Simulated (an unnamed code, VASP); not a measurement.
**One calculation of YSe4F2, two programs**

File INCAR:

```
PREC     = Accurate       # precision mode
ENCUT    = 600            # plane-wave cutoff, eV
EDIFF    = 1E-7           # SCF threshold, eV
ISMEAR   = 0              # smearing method
SIGMA    = 0.1            # smearing width, eV
LREAL    = F              # projectors in reciprocal space
LASPH    = T              # aspherical terms in the spheres
NELM     = 100            # most SCF steps
ALGO     = Normal         # electronic algorithm
ISIF     = 3              # what is computed and relaxed
LWAVE    = F              # write WAVECAR
LCHARG   = F              # write CHGCAR
GGA      = PE             # functional
IBRION   = 2              # ionic algorithm
NSW      = 90             # ionic steps
EDIFFG   = -0.04          # ionic threshold
```

Contents of KPOINTS:

```
regular mesh
0
Gamma
  4 4 4
```

The input POSCAR:

```
YSe4F2
1.0
    6.6118939700      0.0000000000      0.0000000000
    0.0000000000      6.6118939700      0.0000000000
    0.0000000000      0.0000000000      4.1150224100
Y Se F
1 4 2
Direct
    0.0000000000      0.0000000000      0.0000000000
    0.2186566600      0.2186566600      0.0000000000
    0.7813433400      0.7813433400      0.0000000000
    0.2186566600      0.7813433400      0.0000000000
    0.7813433400      0.2186566600      0.0000000000
    0.0000000000      0.5000000000      0.5000000000
    0.5000000000      0.0000000000      0.5000000000
```

Input for the unnamed code:

```yaml
crystal:
  lattice:
    - [6.61189397, 0.0, 0.0]
    - [0.0, 6.61189397, 0.0]
    - [0.0, 0.0, 4.11502241]
  atoms:
    - { symbol: "Y", position: [0.0, 0.0, 0.0] }
    - { symbol: Se, position: [0.21865666, 0.21865666, 0.0] }
    - { symbol: Se, position: [0.78134334, 0.78134334, 0.0] }
    - { symbol: Se, position: [0.21865666, 0.78134334, 0.0] }
    - { symbol: Se, position: [0.78134334, 0.21865666, 0.0] }
    - { symbol: F, position: [0.0, 0.5, 0.5] }
    - { symbol: F, position: [0.5, 0.0, 0.5] }
basis:
  ecutwfc: 420
kpoints:
  mp_grid: { grid: [4, 4, 4] }
hamiltonian:
  xc: pbe
scf:
  occupations: { method: gaussian, width: 0.1 }
  lower_state_search: "off"
output:
  forces: true
  stress: true
  eigenvalues: true
relax:
  adjacent_minimum: "off"
  f_tol: 0.04
  max_steps: 70
  cell: { stress_tol: 0.4 }
```

Change from the starting cell: species swapped into the Cs2PdCl4 type (P4/mmm, No. 123).

Alike in both runs: task relaxation of cell and atoms; functional PBE; k mesh 4 × 4 × 4; occupations gaussian, width 0.1 eV; no spin polarisation.

|  | VASP | unnamed code |
| --- | --- | --- |
| version | VASP 6.6.1 | unnamed code |
| potentials or method | VASP PAW PBE potentials, release 64 (Y_sv, Se, F), cutoff 600 eV | scalar-relativistic, plane waves, PAW |
| valence electrons in the cell | 49 | 89 |

|  | VASP | unnamed code | unnamed code less VASP |
| --- | --- | --- | --- |
| gap on the k mesh at the Fermi level, each at its own relaxed structure (eV) | none | none | - |
| relaxed volume (Å³/atom) | 19.28 | 21.60 | +2.316 |
| relaxed length of the cell vector where the two differ most in proportion (Å) | 2.951 | 3.663 | +0.7120 |

A gap of «none» marks a metal or a gap that the smearing closes. One of these differences is far larger than is usual between the two programs; its cause wasn't traced. VASP's potentials hold 49 valence electrons a cell and the unnamed code's 89, so a difference there can come from the potentials and not from the codes.

The k mesh is coarse, so the values compare programs but aren't converged. Noted on VASP's run: the volume moved by over 15 %.

Run times:

- unnamed code: 138 s of wall time on 1 thread of an Arm Neoverse V2, started by `dft run input.yaml --threads 1 --pin off --max-ram 2048MiB --backend cpu --events-out ev --progress --plain --runs-dir out`.

Each time is that of a single run on a host shared with other jobs, which can slow it. The unnamed code's time covers its whole relaxation, of 12 steps. The unnamed code was a development build.
